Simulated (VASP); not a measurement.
# TiO (P-6m2) in VASP: a series of runs

TiO is run at these levels: PBEsol; tasks: single point.

All numbers are computed with VASP 6.6.1; they aren't measurements. Logs are shortened: lines on timing, memory, paths and dates and some standing lists are left out, and cuts for length are marked.

### Step 1. The cell of the first run

The structure is hexagonal, space group P-6m2 (No. 187). The conventional cell has a = 3.031 Å, b = 3.031 Å, c = 3.238 Å, α = 90.00°, β = 90.00°, γ = 120.00°. Ti (site symmetry -6m2) has 6 O at 2.38 Å and 6 Ti at 3.03 Å within 3.1 Å. O (site symmetry -6m2) has 6 Ti at 2.38 Å and 6 O at 3.03 Å within 3.1 Å.

### Step 2. Single point, PBEsol, collinear spin, ferromagnetic start

INCAR reads:

```
ALGO = Normal
EDIFF = 1E-7
ENCUT = 520
GGA = PS
ISIF = 2
ISMEAR = 0
ISPIN = 2
LASPH = T
LCHARG = F
LMAXMIX = 4
LORBIT = 11
LREAL = F
LWAVE = F
MAGMOM = 1 0
NBANDS = 20
NELM = 150
PREC = Accurate
SIGMA = 0.1
```

KPOINTS reads:

```
k-points
0
Gamma
  6 6 6
```

POSCAR reads:

```
TiO
1.0
    3.0309987015      0.0000000000      0.0000000000
   -1.5154993507      2.6249218743      0.0000000000
    0.0000000000      0.0000000000      3.2377000000
Ti O
1 1
Direct
    0.6666666667      0.3333333333      0.0000000000
    0.0000000000      0.0000000000      0.5000000000
```

Potentials or basis: VASP PAW PBE potentials, release 64 (Ti_sv, O).

The run is started by

```console
$ cat potpaw_PBE.64/Ti_sv/POTCAR potpaw_PBE.64/O/POTCAR > POTCAR
$ mpirun -np 1 vasp_std > vasp.out
```

OUTCAR:

```text
EDIFF = 1E-7
   ENCUT = 520
   GGA = PS
   ISIF = 2
   ISMEAR = 0
   ISPIN = 2
   LASPH = T
   LORBIT = 11
   LREAL = F
   NELM = 150
   PREC = Accurate

 ion  position               nearest neighbor table
   1  0.667  0.333  0.000-   2 2.38   2 2.38   2 2.38   2 2.38   2 2.38   2 2.38
   2  0.000  0.000  0.500-   1 2.38   1 2.38   1 2.38   1 2.38   1 2.38   1 2.38

  LATTYP: Found a hexagonal cell.
 ALAT       =     3.0309987015
 C/A-ratio  =     1.0681957727

  Lattice vectors:

 A1 = (   3.0309987015,   0.0000000000,   0.0000000000)
 A2 = (  -1.5154993507,   2.6249218743,   0.0000000000)
 A3 = (   0.0000000000,   0.0000000000,   3.2377000000)

Analysis of symmetry for initial positions (statically):
=====================================================================
 Subroutine PRICEL returns:
 Original cell was already a primitive cell.

 Routine SETGRP: Setting up the symmetry group for a
 hexagonal supercell.

 Subroutine GETGRP returns: Found 12 space group operations
 (whereof 12 operations were pure point group operations)
 out of a pool of 24 trial point group operations.

The static configuration has the point symmetry D_3h.

Analysis of symmetry for dynamics (positions and initial velocities):
=====================================================================
 Subroutine PRICEL returns:
 Original cell was already a primitive cell.

 Routine SETGRP: Setting up the symmetry group for a
 hexagonal supercell.

 Subroutine GETGRP returns: Found 12 space group operations
 (whereof 12 operations were pure point group operations)
 out of a pool of 24 trial point group operations.

The dynamic configuration has the point symmetry D_3h.

Analysis of structural, dynamic, and magnetic symmetry:
=====================================================================
 Subroutine PRICEL returns:
 Original cell was already a primitive cell.

 Routine SETGRP: Setting up the symmetry group for a
 hexagonal supercell.

 Subroutine GETGRP returns: Found 12 space group operations
 (whereof 12 operations were pure point group operations)
 out of a pool of 24 trial point group operations.

The overall configuration has the point symmetry D_3h.

 Subroutine INISYM returns: Found 12 space group operations
 (whereof 12 operations are pure point group operations),
 and found     1 'primitive' translations

[... 110 lines left out ...]
   EFERMI_NEDOS =   21; number of points for ismear=-14 and -15
   IALGO  =     38    algorithm
   IMIX   =      4    mixing-type and parameters
     AMIX     =   0.40;   BMIX     =  1.00
     AMIX_MAG =   1.60;   BMIX_MAG =  1.00
  volume/ion in A,a.u.               =      12.88        86.92
  Fermi-wavevector in a.u.,A,eV,Ry     =   1.452734  2.745269 28.714224  2.110436
  Thomas-Fermi vector in A             =   2.570082
   LORBIT       =     11    0 simple, 1 ext, 2 COOP (PROOUT), +10 PAW based schemes
   GGA     = PS    functional components
   LHFCALC =     F    Hartree Fock is set to
   AEXX    =    0.0000 exact exchange contribution
   IVDW    =     0    specifies the selected vdW correction
   LEPSILON=     F    determine dielectric tensor
   LRPA    =     F    only Hartree local field effects (RPA)
 spin polarized calculation
 Gauss-broadening in eV      SIGMA  =   0.10
  energy-cutoff  :      520.00
  volume of cell :       25.76
 maximum number of plane-waves:       721
 NGX is ok and might be reduce to    24
   NGX = 11   NGY = 11   NGZ = 13

 number of electron      18.0000004 magnetization      -0.0024818

 number of electron      18.0000004 magnetization       0.0000159

 Free energy of the ion-electron system (eV)
  ---------------------------------------------------
  ext. energy  EPLUGINS =         0.00000000
  ---------------------------------------------------
  free energy    TOTEN  =       -17.55492424 eV

  energy without entropy =      -17.55359205  energy(sigma->0) =      -17.55425814

 E-fermi :   7.4860     XC(G=0): -11.5491

 val. band max:        7.4037612394   @ k =   0.3333   0.3333   0.0000
 cond. band min:       7.4999015481   @ k =   0.0000   0.0000   0.5000
 fundamental gap:      0.0961403087
 Fermi energy:         7.4860149699

 spin component 1

 k-point     1 :       0.0000    0.0000    0.0000
  band No.  band energies     occupation
      1     -50.3514      1.00000
      2     -26.7514      1.00000
      3     -26.4181      1.00000
      4     -26.4181      1.00000
      5     -12.1319      1.00000
      6       2.9836      1.00000
[... 541 lines left out ...]
     19      27.6663      0.00000
     20      28.9381      0.00000

 [... further k-points ...]

 spin component 2

 k-point     1 :       0.0000    0.0000    0.0000
  band No.  band energies     occupation
      1     -50.3512      1.00000
      2     -26.7513      1.00000
      3     -26.4180      1.00000
      4     -26.4180      1.00000
      5     -12.1319      1.00000
      6       2.9836      1.00000
[... 541 lines left out ...]
     19      27.6664      0.00000
     20      28.9382      0.00000

 [... further k-points ...]
[... 5 lines left out ...]
  --------------------------------------------------------------------------------------
  -------------------------------------------------------------------------------------
  Total       -5.4207438     -5.4207438     -8.5941577     -0.0000000     -0.0000000      0.0000000
  in kB     -337.1558739   -337.1558739   -534.5337886     -0.0000000     -0.0000000      0.0000000
  external PRESSURE =    -402.9485122 kB  Pullay stress =       0.0000000 kB

 VOLUME and BASIS-vectors are now :
 -----------------------------------------------------------------------------
  energy-cutoff  :      520.00
  volume of cell :       25.76
      direct lattice vectors                 reciprocal lattice vectors
     3.030998702  0.000000000  0.000000000     0.329924259  0.190481860  0.000000000
    -1.515499351  2.624921874  0.000000000     0.000000000  0.380963719  0.000000000
     0.000000000  0.000000000  3.237700000     0.000000000  0.000000000  0.308861229

 POSITION                                       TOTAL-FORCE (eV/Angst)
 -----------------------------------------------------------------------------------
      1.51550      0.87497      0.00000         0.000000      0.000000      0.000000
      0.00000      0.00000      1.61885        -0.000000      0.000000      0.000000
 -----------------------------------------------------------------------------------
    total drift:                               -0.000001      0.000000      0.000000

  FREE ENERGIE OF THE ION-ELECTRON SYSTEM (eV)
  ---------------------------------------------------
  free  energy   TOTEN  =       -17.5549242364 eV

  energy  without entropy=      -17.5535920507  energy(sigma->0) =      -17.55425814

 total charge

# of ion       s       p       d       tot
------------------------------------------
    1        2.133   6.074   1.812  10.019
    2        1.548   3.326   0.000   4.874
--------------------------------------------------
tot          3.681   9.400   1.812  14.893

 magnetization (x)

# of ion       s       p       d       tot
------------------------------------------
    1        0.000  -0.000  -0.000  -0.000
    2        0.000  -0.000   0.000  -0.000
--------------------------------------------------
tot          0.000  -0.000  -0.000  -0.000
```

stdout:

```text
POSCAR found type information on POSCAR TiO
 POSCAR found :  2 types and       2 ions
 scaLAPACK will be used
 -----------------------------------------------------------------------------
|                                                                             |
|                                                                             |
|     You enforced a specific xc type in the INCAR file but a different       |
|     I HOPE YOU KNOW WHAT YOU ARE DOING!                                     |
|                                                                             |
 -----------------------------------------------------------------------------

 LDA part: xc-table for (Slater+PW92), standard interpolation
 POSCAR, INCAR and KPOINTS ok, starting setup
 FFT: planning ... GRIDC
 FFT: planning ... GRID_SOFT
 FFT: planning ... GRID
 WAVECAR not read
 entering main loop
```

It took 25 s on 1 thread of Intel Xeon Platinum 8488C (Sapphire Rapids), shared host; peak memory 0.16 GiB.

Results:

```
Free energy                                           : -17.5549 eV
Pressure                                              : -40.3 GPa
Net moment                                            : 0.00 μB per cell
Valence electrons inside the program's atomic spheres : Ti 10.02; O 4.87
```

Caveat: the k points lie up to 0.40 Å⁻¹ apart; the PAW data sets were made with another functional, which shifts forces and pressure a little; semilocal functionals often make such compounds metallic where correlation or magnetic order opens a gap, which also shifts bond lengths.

### Step 3. Single point, PBEsol (volume scaled by 0.94, then relaxed in part)

INCAR reads:

```
SYSTEM = TiO
ALGO = Normal ; EDIFF = 1E-6
ENCUT = 520 ; GGA = PS
ISIF = 2 ; ISMEAR = 0
LASPH = .True. ; LCHARG = .False.
LREAL = .False. ; LWAVE = .False.
NBANDS = 16 ; NELM = 100
PREC = Accurate ; SIGMA = 0.1
```

KPOINTS reads:

```
k-points
0
Gamma
  18 18 16
  0 0 0
```

POSCAR reads:

```
TiO
1.0
    2.7272985710      0.0000000000      0.0000000000
   -1.3636492855      2.3619098462      0.0000000000
    0.0000000000      0.0000000000      2.7463898659
Ti O
1 1
Direct
    0.6666666667      0.3333333333      0.0000000000
    0.0000000000      0.0000000000      0.5000000000
```

Potentials or basis: VASP PAW PBE potentials, release 64 (Ti_sv, O).

The run is started by

```console
$ cat potpaw_PBE.64/Ti_sv/POTCAR potpaw_PBE.64/O/POTCAR > POTCAR
$ mpirun -np 1 vasp_std > vasp.out
```

Run time: 57 s. Hardware: 1 thread of Intel Xeon Platinum 8488C (Sapphire Rapids), shared host; peak memory 0.2 GiB.

Results (log left out):

```yaml
Free_energy: -18.7049 eV
Pressure: 19.0 GPa
Band_gap_on_the_k_mesh: zero (band 9 reaches 12.58 eV, above the bottom of band 10 at 12.50 eV)
```

Stress tensor (GPa, compression positive):
```
18.91  0.00  0.00
 0.00 18.91  0.00
 0.00  0.00 19.19
```

Levels at points of the mesh, in eV from the Fermi level:
| k point | band 6 | band 7 | band 8 | band 9 | band 10 | band 11 | band 12 | band 13 |
| --- | --- | --- | --- | --- | --- | --- | --- | --- |
| (0.00, 0.00, 0.00) | -6.02 | -6.02 | -5.70 | -3.28 | 1.90 | 1.90 | 2.26 | 2.38 |
| (0.50, 0.00, 0.00) | -9.61 | -7.01 | -5.67 | -2.78 | 1.81 | 2.33 | 3.12 | 3.37 |
| (0.00, 0.00, 0.50) | -9.88 | -5.63 | -5.63 | 0.00 | 0.00 | 0.93 | 2.13 | 2.13 |
| (0.50, 0.00, 0.50) | -8.52 | -8.43 | -7.12 | -0.74 | 2.13 | 3.35 | 3.45 | 4.05 |

Caveat: the cell differs from its parent crystal (volume scaled by 0.94, then relaxed in part); the PAW data sets were made with another functional, which shifts forces and pressure a little; semilocal functionals often make such compounds metallic where correlation or magnetic order opens a gap, which also shifts bond lengths.

### Step 4. Single point, PBEsol (volume scaled by 0.97, then relaxed in part)

INCAR reads:

```
SYSTEM = TiO
PREC = Accurate ; ENCUT = 520
EDIFF = 1E-6 ; ISMEAR = 0
SIGMA = 0.1 ; LREAL = .False.
LASPH = .True. ; NELM = 60
ALGO = Normal ; ISIF = 2
LWAVE = .False. ; LCHARG = .False.
GGA = PS ; NBANDS = 16
```

KPOINTS reads:

```
Automatic mesh
0
Gamma
  18 18 16
  0 0 0
```

POSCAR reads:

```
TiO
1.0
    2.7586363819      0.0000000000      0.0000000000
   -1.3793181909      2.3890491865      0.0000000000
    0.0000000000      0.0000000000      2.7700175417
Ti O
1 1
Direct
    0.6666666667      0.3333333333      0.0000000000
    0.0000000000      0.0000000000      0.5000000000
```

The run is started by

```console
$ cat potpaw_PBE.64/Ti_sv/POTCAR potpaw_PBE.64/O/POTCAR > POTCAR
$ mpirun -np 1 vasp_std > vasp.out
```

Run time: 58 s. Hardware: 1 thread of Intel Xeon Platinum 8488C (Sapphire Rapids), shared host; peak memory 0.22 GiB.

Results (log left out):

* Free energy: -18.7550 eV
* Pressure: 9.1 GPa
* Band gap on the k mesh: zero (band 9 reaches 12.13 eV, above the bottom of band 10 at 12.05 eV)

Stress tensor (GPa, compression positive):
```
9.01 0.00 0.00
0.00 9.01 0.00
0.00 0.00 9.35
```

Levels at points of the mesh, in eV from the Fermi level:
```tsv
k point	band 7	band 8	band 9	band 10	band 11	band 12
(0.00, 0.00, 0.00)	-5.90	-5.60	-3.16	1.82	1.82	1.99
(0.50, 0.00, 0.00)	-6.82	-5.59	-2.67	1.74	2.19	2.99
(0.00, 0.00, 0.50)	-5.52	-5.52	0.00	0.00	0.90	2.03
(0.50, 0.00, 0.50)	-8.25	-6.96	-0.74	1.99	3.19	3.30
```

Caveat: the cell differs from its parent crystal (volume scaled by 0.97, then relaxed in part); the PAW data sets were made with another functional, which shifts forces and pressure a little; semilocal functionals often make such compounds metallic where correlation or magnetic order opens a gap, which also shifts bond lengths.

### Step 5. Single point, PBEsol

This run uses another cell than the first one, of 9.41 Å³/atom, 0.731 times its volume.

INCAR reads:

```
SYSTEM = TiO
ALGO     = Normal         ! electronic algorithm
EDIFF    = 1E-6           ! SCF threshold, eV
ENCUT    = 520            ! plane-wave cutoff, eV
GGA      = PS             ! functional
ISIF     = 2              ! what is computed and relaxed
ISMEAR   = 0              ! smearing method
LASPH    = .TRUE.         ! aspherical terms in the spheres
LCHARG   = .TRUE.         ! write CHGCAR
LELF     = .TRUE.         ! ELF
LREAL    = .FALSE.        ! projectors in reciprocal space
LVHAR    = .TRUE.       
LWAVE    = .FALSE.        ! write WAVECAR
NBANDS   = 16             ! bands
NELM     = 100            ! most SCF steps
PREC     = Accurate       ! precision mode
SIGMA    = 0.1            ! smearing width, eV
```

KPOINTS reads:

```
k-points
0
G
  18 18 16
  0 0 0
```

POSCAR reads:

```
TiO
1.0
    2.7888858285      0.0000000000      0.0000000000
   -1.3944429142      2.4152459758      0.0000000000
    0.0000000000      0.0000000000      2.7940761175
Ti O
1 1
Direct
    0.6666666667      0.3333333333      0.0000000000
    0.0000000000      0.0000000000      0.5000000000
```

The run is started by

```console
$ cat potpaw_PBE.64/Ti_sv/POTCAR potpaw_PBE.64/O/POTCAR > POTCAR
$ mpirun -np 1 vasp_std > vasp.out
```

Wall time 69 s (1 thread of Intel Xeon Platinum 8488C (Sapphire Rapids), shared host); peak memory 0.22 GiB.

The run converged. Its results:

| Property | Result |
| --- | --- |
| Free energy | -18.7728 eV |
| Pressure | 0.7 GPa |
| Band gap on the k mesh | zero (band 9 reaches 11.70 eV, above the bottom of band 10 at 11.63 eV) |

Stress tensor (GPa, compression positive):
```
0.61 0.00 0.00
0.00 0.61 0.00
0.00 0.00 0.86
```

Levels at points of the mesh, in eV from the Fermi level:
| k point | band 5 | band 6 | band 7 | band 8 | band 9 | band 10 | band 11 | band 12 | band 13 | band 14 |
| --- | --- | --- | --- | --- | --- | --- | --- | --- | --- | --- |
| (0.00, 0.00, 0.00) | -22.03 | -5.78 | -5.78 | -5.51 | -3.06 | 1.74 | 1.74 | 1.74 | 2.18 | 2.18 |
| (0.50, 0.00, 0.00) | -20.64 | -9.20 | -6.64 | -5.50 | -2.57 | 1.67 | 2.07 | 2.87 | 3.07 | 6.51 |
| (0.00, 0.00, 0.50) | -20.65 | -9.51 | -5.41 | -5.41 | 0.01 | 0.01 | 0.87 | 1.95 | 1.95 | 6.99 |
| (0.50, 0.00, 0.50) | -20.80 | -8.19 | -8.07 | -6.79 | -0.75 | 1.86 | 3.05 | 3.16 | 3.69 | 8.62 |

Caveat: the PAW data sets were made with another functional, which shifts forces and pressure a little; semilocal functionals often make such compounds metallic where correlation or magnetic order opens a gap, which also shifts bond lengths.

### Step 6. Overview

```tsv
spin	cell	k mesh	gap on the mesh (eV)	pressure (GPa)
collinear, ferromagnetic start	a = 3.031, b = 3.031, c = 3.238 Å, angles 90.0, 90.0, 120.0°, 2 atoms	6 × 6 × 6	-	-40.3
off	a = 2.727, b = 2.727, c = 2.746 Å, angles 90.0, 90.0, 120.0°, 2 atoms	18 × 18 × 16	none	19.0
off	a = 2.759, b = 2.759, c = 2.770 Å, angles 90.0, 90.0, 120.0°, 2 atoms	18 × 18 × 16	none	9.1
off	a = 2.789, b = 2.789, c = 2.794 Å, angles 90.0, 90.0, 120.0°, 2 atoms	18 × 18 × 16	none	0.7
```

Alike in all rows: task single point; level PBEsol; potentials or basis VASP PAW PBE potentials, release 64 (Ti_sv, O); cutoff (eV) 520; smearing gaussian 0.1 eV.

Caveats: some runs use coarse meshes; the PAW data sets were made with another functional, which shifts forces and pressure a little; semilocal functionals often make such compounds metallic where correlation or magnetic order opens a gap, which also shifts bond lengths.

Total energies depend on the potentials used, so only differences within one code and one set of settings carry meaning.
